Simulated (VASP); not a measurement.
# Ir3C in VASP: a series of runs, part 2 of 2

VASP 6.6.1.

## (4) Single point, LDA, collinear spin

Input file INCAR:

```
SYSTEM = Ir3C
ALGO = Normal
DIPOL = 0.5 0.5 0.360
EDIFF = 1E-6
ENCUT = 520
IDIPOL = 3
ISIF = 2
ISMEAR = 0
ISPIN = 2
LASPH = .TRUE.
LCHARG = .FALSE.
LDIPOL = .TRUE.
LMAXMIX = 4
LORBIT = 11
LREAL = .FALSE.
LWAVE = .FALSE.
MAGMOM = 0 0 0 2
NBANDS = 28
NELM = 150
PREC = Accurate
SIGMA = 0.1
```

Input file KPOINTS:

```
k-points
0
G
  12 12 1
  0 0 0
```

Input file POSCAR:

```
Ir3C
1.0
    2.6946510889      0.0000000000      0.0000000000
   -1.3473255444      2.3336362973      0.0000000000
    0.0000000000      0.0000000000     21.2769546740
Ir C
3 1
Direct
    0.6666666667      0.3333333333      0.1879968286
    0.3333333333      0.6666666667      0.2885049938
    0.0000000000      0.0000000000      0.3890103072
    0.8888888889     -0.8888888889      0.5737171913
```

Potentials or basis: VASP PAW LDA potentials, release 64 (Ir, C).

On the command line:

```
$ cat potpaw_LDA.64/Ir/POTCAR potpaw_LDA.64/C/POTCAR > POTCAR
$ mpirun -np 1 vasp_std > vasp.out
```

OUTCAR:

```text
SYSTEM = Ir3C
   EDIFF = 1E-6
   ENCUT = 520
   ISIF = 2
   ISMEAR = 0
   ISPIN = 2
   LASPH = .TRUE.
   LORBIT = 11
   LREAL = .FALSE.
   NELM = 150
   PREC = Accurate

 ion  position               nearest neighbor table
   1  0.667  0.333  0.188-   2 2.64   2 2.64   2 2.64
   2  0.333  0.667  0.289-   3 2.64   3 2.64   3 2.64   1 2.64   1 2.64   1 2.64
   3  0.000  0.000  0.389-   2 2.64   2 2.64   2 2.64
   4  0.889  0.111  0.574-

  LATTYP: Found a hexagonal cell.
 ALAT       =     2.6946510889
 C/A-ratio  =     7.8959961687

  Lattice vectors:

 A1 = (   2.6946510889,   0.0000000000,   0.0000000000)
 A2 = (  -1.3473255444,   2.3336362973,   0.0000000000)
 A3 = (   0.0000000000,   0.0000000000,  21.2769546740)

Analysis of symmetry for initial positions (statically):
=====================================================================
 Subroutine PRICEL returns:
 Original cell was already a primitive cell.

 Routine SETGRP: Setting up the symmetry group for a
 hexagonal supercell.

 Subroutine GETGRP returns: Found  2 space group operations
 (whereof  2 operations were pure point group operations)
 out of a pool of 24 trial point group operations.

The static configuration has the point symmetry C_1h.

Analysis of symmetry for dynamics (positions and initial velocities):
=====================================================================
 Subroutine PRICEL returns:
 Original cell was already a primitive cell.

 Routine SETGRP: Setting up the symmetry group for a
 hexagonal supercell.

 Subroutine GETGRP returns: Found  2 space group operations
 (whereof  2 operations were pure point group operations)
 out of a pool of 24 trial point group operations.

The dynamic configuration has the point symmetry C_1h.

Analysis of structural, dynamic, and magnetic symmetry:
=====================================================================
 Subroutine PRICEL returns:
 Original cell was already a primitive cell.

 Routine SETGRP: Setting up the symmetry group for a
 hexagonal supercell.

 Subroutine GETGRP returns: Found  2 space group operations
 (whereof  2 operations were pure point group operations)
 out of a pool of 24 trial point group operations.

The overall configuration has the point symmetry C_1h.

 Subroutine INISYM returns: Found  2 space group operations
 (whereof  2 operations are pure point group operations),
 and found     1 'primitive' translations

----------------------------------------------------------------------------------------

                                     Primitive cell

  volume of cell :     133.7966

  direct lattice vectors                    reciprocal lattice vectors
     2.694651089  0.000000000  0.000000000     0.371105559  0.214257895  0.000000000
    -1.347325544  2.333636297  0.000000000     0.000000000  0.428515789  0.000000000
     0.000000000  0.000000000 21.276954674     0.000000000  0.000000000  0.046999207

  length of vectors
     2.694651089  2.694651089 21.276954674     0.428515789  0.428515789  0.046999207

  position of ions in fractional coordinates (direct lattice)
     0.666666667  0.333333333  0.187996829
     0.333333333  0.666666667  0.288504994
     0.000000000  0.000000000  0.389010307
     0.888888889  0.111111111  0.573717191

  ion indices of the primitive-cell ions
   primitive index   ion index
                 1           1
                 2           2
[... 82 lines left out ...]
   POTIM  = 0.5000    time-step for ionic-motion
   TEBEG  =    0.0;   TEEND  =   0.0 temperature during run
   PSTRESS=    0.0 pullay stress
   NELECT =      31.0000    total number of electrons
   NUPDOWN=      -1.0000    fix difference up-down
   EMIN   =  10.00;   EMAX   =-10.00  energy-range for DOS
   EFERMI =   0.00;   METHOD = LEGACY
   ISMEAR =     0;   SIGMA  =   0.10  broadening in eV -4-tet -1-fermi 0-gaus
   EFERMI_NEDOS =   21; number of points for ismear=-14 and -15
   IALGO  =     38    algorithm
   IMIX   =      4    mixing-type and parameters
     AMIX     =   0.40;   BMIX     =  1.00
     AMIX_MAG =   1.60;   BMIX_MAG =  1.00
  volume/ion in A,a.u.               =      33.45       225.73
  Fermi-wavevector in a.u.,A,eV,Ry     =   1.005496  1.900112 13.755791  1.011022
  Thomas-Fermi vector in A             =   2.138179
   LORBIT       =     11    0 simple, 1 ext, 2 COOP (PROOUT), +10 PAW based schemes
   GGA     = CA    functional components
   LHFCALC =     F    Hartree Fock is set to
   AEXX    =    0.0000 exact exchange contribution
   IVDW    =     0    specifies the selected vdW correction
   LEPSILON=     F    determine dielectric tensor
   LRPA    =     F    only Hartree local field effects (RPA)
 spin polarized calculation
 Gauss-broadening in eV      SIGMA  =   0.10
  energy-cutoff  :      520.00
  volume of cell :      133.80
 maximum number of plane-waves:      3675
   NGX =  9   NGY =  9   NGZ = 79

 dipolmoment           0.000000      0.000000     -0.046402 electrons x Angstroem

 number of electron      30.9999999 magnetization       0.0752940

 dipolmoment           0.000000      0.000000      0.022632 electrons x Angstroem

 Free energy of the ion-electron system (eV)
  ---------------------------------------------------
  ext. energy  EPLUGINS =         0.00000000
  ---------------------------------------------------
  free energy    TOTEN  =       -32.08930330 eV

  energy without entropy =      -32.06249421  energy(sigma->0) =      -32.07589876

 E-fermi :  -0.1385     XC(G=0):  -6.6652

 val. band max:       -0.1401528289   @ k =   0.3333   0.2500   0.0000
 cond. band min:      -0.1381803813   @ k =   0.4167   0.3333   0.0000
 fundamental gap:      0.0019724476
 Fermi energy:        -0.1385066963

 spin component 1

 k-point     1 :       0.0000    0.0000    0.0000
  band No.  band energies     occupation
      1     -10.6520      1.00000
      2     -10.4777      1.00000
      3      -8.4389      1.00000
      4      -8.2263      1.00000
      5      -4.2224      1.00000
      6      -4.2224      1.00000
[... 709 lines left out ...]
     26       9.4591      0.00000
     27      10.3149      0.00000

 [... further k-points ...]

 spin component 2

 k-point     1 :       0.0000    0.0000    0.0000
  band No.  band energies     occupation
      1     -10.6507      1.00000
      2     -10.3853      1.00000
      3      -8.4392      1.00000
      4      -8.2266      1.00000
      5      -4.2230      1.00000
      6      -4.2230      1.00000
[... 709 lines left out ...]
     26       9.4690      0.00000
     27      10.3186      0.00000

 [... further k-points ...]

 [bands above 27 left out]

------------------------ aborting loop because EDIFF is reached ----------------------------------------

 vacuum level on the upper side and lower side of the slab       (xc-potential included)         0.043        -0.544

  FORCE on cell =-STRESS in cart. coord.  units (eV):
  Direction    XX          YY          ZZ          XY          YZ          ZX
  --------------------------------------------------------------------------------------
  -------------------------------------------------------------------------------------
  Total       -7.0736022     -7.0718478     -0.3920452      0.0015194     -0.0026782      0.0046388
  in kB      -84.7044134    -84.6834039     -4.6946324      0.0181947     -0.0320712      0.0555486
  external PRESSURE =     -58.0274832 kB  Pullay stress =       0.0000000 kB

 VOLUME and BASIS-vectors are now :
 -----------------------------------------------------------------------------
  energy-cutoff  :      520.00
  volume of cell :      133.80
      direct lattice vectors                 reciprocal lattice vectors
     2.694651089  0.000000000  0.000000000     0.371105559  0.214257895  0.000000000
    -1.347325544  2.333636297  0.000000000     0.000000000  0.428515789  0.000000000
     0.000000000  0.000000000 21.276954674     0.000000000  0.000000000  0.046999207

 POSITION                                       TOTAL-FORCE (eV/Angst)
 -----------------------------------------------------------------------------------
      1.34733      0.77788      4.00000         0.001978     -0.001142     -0.148596
     -0.00000      1.55576      6.13851         0.001543     -0.000891      0.047279
      0.00000      0.00000      8.27695        -0.007776      0.004489      0.321522
      2.24554      0.25929     12.20695         0.004255     -0.002457     -0.220205
 -----------------------------------------------------------------------------------
    total drift:                               -0.000166      0.000096      0.000201

  FREE ENERGIE OF THE ION-ELECTRON SYSTEM (eV)
  ---------------------------------------------------
  free  energy   TOTEN  =       -32.0893033040 eV

  energy  without entropy=      -32.0624942116  energy(sigma->0) =      -32.07589876

 vacuum level on the upper side and lower side of the slab         6.016         5.411

 total charge

# of ion       s       p       d       tot
------------------------------------------
    1        0.688   0.620   6.968   8.276
    2        0.694   0.789   7.043   8.526
    3        0.684   0.616   6.967   8.267
    4        1.057   0.848   0.000   1.905
--------------------------------------------------
tot          3.123   2.873  20.978  26.974

 magnetization (x)

# of ion       s       p       d       tot
------------------------------------------
    1       -0.000  -0.000  -0.002  -0.002
    2        0.000  -0.000  -0.001  -0.001
    3       -0.000  -0.000  -0.001  -0.001
    4        0.003   0.039   0.000   0.042
--------------------------------------------------
tot          0.003   0.038  -0.004   0.038
```

OSZICAR:

```text
N       E                     dE             d eps       ncg     rms          rms(c)
DAV:   1     0.274134813246E+03    0.27413E+03   -0.11973E+04  4824   0.930E+02
DAV:   2    -0.158680466297E+02   -0.29000E+03   -0.24655E+03  4864   0.279E+02
DAV:   3    -0.338199359690E+02   -0.17952E+02   -0.16588E+02  6404   0.741E+01
DAV:   4    -0.342613850868E+02   -0.44145E+00   -0.43173E+00  5468   0.110E+01
[... 28 lines left out ...]
DAV:  33    -0.320892994605E+02   -0.47363E-05   -0.80647E-06  5216   0.146E-02    0.256E-02
DAV:  34    -0.320893052660E+02   -0.58055E-05   -0.39668E-06  5408   0.844E-03    0.178E-02
DAV:  35    -0.320893096220E+02   -0.43560E-05   -0.92379E-06  5380   0.777E-03    0.209E-02
DAV:  36    -0.320893026866E+02    0.69354E-05   -0.44674E-06  5076   0.892E-03    0.969E-03
DAV:  37    -0.320893033040E+02   -0.61744E-06   -0.11657E-06  3772   0.630E-03
   1 F= -.32089303E+02 E0= -.32075899E+02  d E =-.268091E-01  mag=     0.0747
```

Run time: 12 min. Hardware: 1 thread of Intel Xeon 8259CL, shared host; peak memory 0.38 GiB.

What came out:

* Free energy: -32.0893 eV
* Largest force: 0.322 eV/Å
* Net moment: 0.08 μB per cell
* Site moments: Ir -0.00; C +0.04 μB
* Valence electrons inside the program's atomic spheres: Ir 8.28, 8.53, 8.27; C 1.91

Forces on the atoms (eV/Å):
```
Ir   0.002 -0.001 -0.149
Ir   0.002 -0.001  0.047
Ir  -0.008  0.004  0.322
C    0.004 -0.002 -0.220
```

Caveat: spin-orbit coupling is left out, which moves the levels of the heavy elements.

## (5) Single point, LDA, collinear spin

Input file INCAR:

```
PREC = Accurate ; ENCUT = 520
EDIFF = 1E-7 ; ISMEAR = 0
SIGMA = 0.1 ; LREAL = False
LASPH = True ; NELM = 150
ALGO = Normal ; ISIF = 2
LWAVE = False ; LCHARG = False
ISPIN = 2 ; MAGMOM = 0 0 0 2
LORBIT = 11 ; LMAXMIX = 4
LDIPOL = True ; IDIPOL = 3
DIPOL = 0.5 0.5 0.336 ; NBANDS = 28
```

Input file KPOINTS:

```
regular mesh
0
Gamma
  12 12 1
```

POSCAR, as its differences from that of step 4:

```diff
@@ -11,2 +11,2 @@
     0.0000000000      0.0000000000      0.3890103072
-    0.8888888889     -0.8888888889      0.5737171913
+    0.1111111111     -0.1111111111      0.4787787928
```

Potentials or basis: VASP PAW LDA potentials, release 64 (Ir, C).

On the command line:

```
$ cat potpaw_LDA.64/Ir/POTCAR potpaw_LDA.64/C/POTCAR > POTCAR
$ mpirun -np 1 vasp_std > vasp.out
```

OUTCAR:

```text
PREC = Accurate
   ENCUT = 520
   EDIFF = 1E-7
   ISMEAR = 0
   LREAL = False
   LASPH = True
   NELM = 150
   ISIF = 2
   ISPIN = 2
   LORBIT = 11

 ion  position               nearest neighbor table
   1  0.667  0.333  0.188-   2 2.64   2 2.64   2 2.64
   2  0.333  0.667  0.289-   3 2.64   3 2.64   3 2.64   1 2.64   1 2.64   1 2.64
   3  0.000  0.000  0.389-   4 1.98   2 2.64   2 2.64   2 2.64
   4  0.111  0.889  0.479-   3 1.98

  LATTYP: Found a hexagonal cell.
 ALAT       =     2.6946510889
 C/A-ratio  =     7.8959961687

  Lattice vectors:
[... 1677 lines left out ...]
     2.694651089  0.000000000  0.000000000     0.371105559  0.214257895  0.000000000
    -1.347325544  2.333636297  0.000000000     0.000000000  0.428515789  0.000000000
     0.000000000  0.000000000 21.276954674     0.000000000  0.000000000  0.046999207

 POSITION                                       TOTAL-FORCE (eV/Angst)
 -----------------------------------------------------------------------------------
      1.34733      0.77788      4.00000        -0.162053      0.093561     -0.399282
     -0.00000      1.55576      6.13851         0.001270     -0.000733     -0.965849
      0.00000      0.00000      8.27695         0.572306     -0.330421      3.650262
     -0.89822      2.07434     10.18695        -0.411522      0.237593     -2.285130
 -----------------------------------------------------------------------------------
    total drift:                               -0.000194      0.000112     -0.000225

  FREE ENERGIE OF THE ION-ELECTRON SYSTEM (eV)
  ---------------------------------------------------
  free  energy   TOTEN  =       -35.0988900435 eV

  energy  without entropy=      -35.0853148918  energy(sigma->0) =      -35.09210247

 vacuum level on the upper side and lower side of the slab         6.735         5.387

 total charge

# of ion       s       p       d       tot
------------------------------------------
    1        0.689   0.622   6.961   8.272
    2        0.702   0.795   7.072   8.569
    3        0.724   0.796   7.115   8.635
    4        1.025   1.025   0.000   2.050
--------------------------------------------------
tot          3.140   3.239  21.147  27.526

 magnetization (x)

# of ion       s       p       d       tot
------------------------------------------
    1       -0.000  -0.000  -0.000  -0.000
    2       -0.000  -0.000  -0.000  -0.000
    3        0.000  -0.000   0.000   0.000
    4       -0.000  -0.000   0.000  -0.000
--------------------------------------------------
tot         -0.000  -0.000  -0.000  -0.000
```

OSZICAR:

```text
N       E                     dE             d eps       ncg     rms          rms(c)
DAV:   1     0.287933751621E+03    0.28793E+03   -0.12073E+04  4832   0.931E+02
DAV:   2    -0.177719135890E+02   -0.30571E+03   -0.25867E+03  4884   0.285E+02
DAV:   3    -0.367539433764E+02   -0.18982E+02   -0.17751E+02  6260   0.770E+01
DAV:   4    -0.373933582838E+02   -0.63941E+00   -0.62195E+00  5516   0.142E+01
[... 23 lines left out ...]
DAV:  28    -0.350988891165E+02   -0.27706E-05   -0.33450E-07  4168   0.288E-03    0.312E-03
DAV:  29    -0.350988894649E+02   -0.34838E-06   -0.10957E-07  4172   0.278E-03    0.187E-03
DAV:  30    -0.350988897609E+02   -0.29603E-06   -0.24603E-08  4080   0.773E-04    0.126E-03
DAV:  31    -0.350988899522E+02   -0.19131E-06   -0.27828E-08  3824   0.791E-04    0.576E-04
DAV:  32    -0.350988900435E+02   -0.91263E-07   -0.12065E-08  3968   0.476E-04
   1 F= -.35098890E+02 E0= -.35092102E+02  d E =-.135752E-01  mag=    -0.0000
```

stdout:

```text
POSCAR found type information on POSCAR IrC
 POSCAR found :  2 types and       4 ions
 scaLAPACK will be used
 LDA part: xc-table for (Slater(with rela. corr.)+CA(PZ))
 , standard interpolation
 POSCAR, INCAR and KPOINTS ok, starting setup
 FFT: planning ... GRIDC
 FFT: planning ... GRID_SOFT
 FFT: planning ... GRID
 WAVECAR not read
 entering main loop
```

Wall time 12 min (1 thread of Intel Xeon 8259CL, shared host); peak memory 0.37 GiB.

Results:

- Free energy: -35.0989 eV
- Largest force: 3.710 eV/Å
- Net moment: 0.00 μB per cell
- Valence electrons inside the program's atomic spheres: Ir 8.27, 8.57, 8.63; C 2.05

Forces in eV/Å, atoms in the order of the input:
```
Ir  -0.162  0.094 -0.399
Ir   0.001 -0.001 -0.966
Ir   0.572 -0.330  3.650
C   -0.412  0.238 -2.285
```

Levels at points of the mesh, in eV from the Fermi level:
Spin up:
```csv
k point,band 11,band 12,band 13,band 14,band 15,band 16,band 17,band 18,band 19,band 20
"(0.00, 0.00, 0.00)",-3.20,-3.19,-2.33,-1.30,-1.28,-0.77,-0.69,-0.07,0.58,0.65
"(0.50, 0.00, 0.00)",-1.85,-0.81,-0.20,0.32,0.92,1.30,1.33,1.63,2.46,2.87
"(0.50, 0.50, 0.00)",-1.83,-0.98,0.00,0.25,0.94,1.26,1.62,1.66,2.32,2.89
```
Spin down:
| k point | band 11 | band 12 | band 13 | band 14 | band 15 | band 16 | band 17 | band 18 | band 19 | band 20 |
| --- | --- | --- | --- | --- | --- | --- | --- | --- | --- | --- |
| (0.00, 0.00, 0.00) | -3.20 | -3.19 | -2.33 | -1.30 | -1.28 | -0.77 | -0.69 | -0.07 | 0.58 | 0.65 |
| (0.50, 0.00, 0.00) | -1.85 | -0.81 | -0.20 | 0.32 | 0.92 | 1.30 | 1.33 | 1.63 | 2.46 | 2.87 |
| (0.50, 0.50, 0.00) | -1.83 | -0.98 | 0.00 | 0.25 | 0.94 | 1.26 | 1.62 | 1.66 | 2.32 | 2.89 |

Caveat: spin-orbit coupling is left out, which moves the levels of the heavy elements.

## (6) Overview

| cell | gap on the mesh (eV) | moment (μB) | largest force (eV/Å) |
| --- | --- | --- | --- |
| as given, atomic positions A | none | 0.13 | 0.76 |
| as given, atomic positions B | none | 0.00 | 2.93 |
| as given, atomic positions C | none | 0.08 | 0.32 |
| as given, atomic positions D | none | 0.00 | 3.71 |

Alike in all rows: task single point; level LDA; potentials or basis VASP PAW LDA potentials, release 64 (Ir, C); spin collinear; k mesh 12 × 12 × 1; cutoff (eV) 520; smearing gaussian 0.1 eV.

Caveats: spin-orbit coupling is left out, which moves the levels of the heavy elements.

Absolute energies hang on the potentials; compare differences alone.

The gap in the log of VASP goes by the Fermi energy; the results here count the filled bands.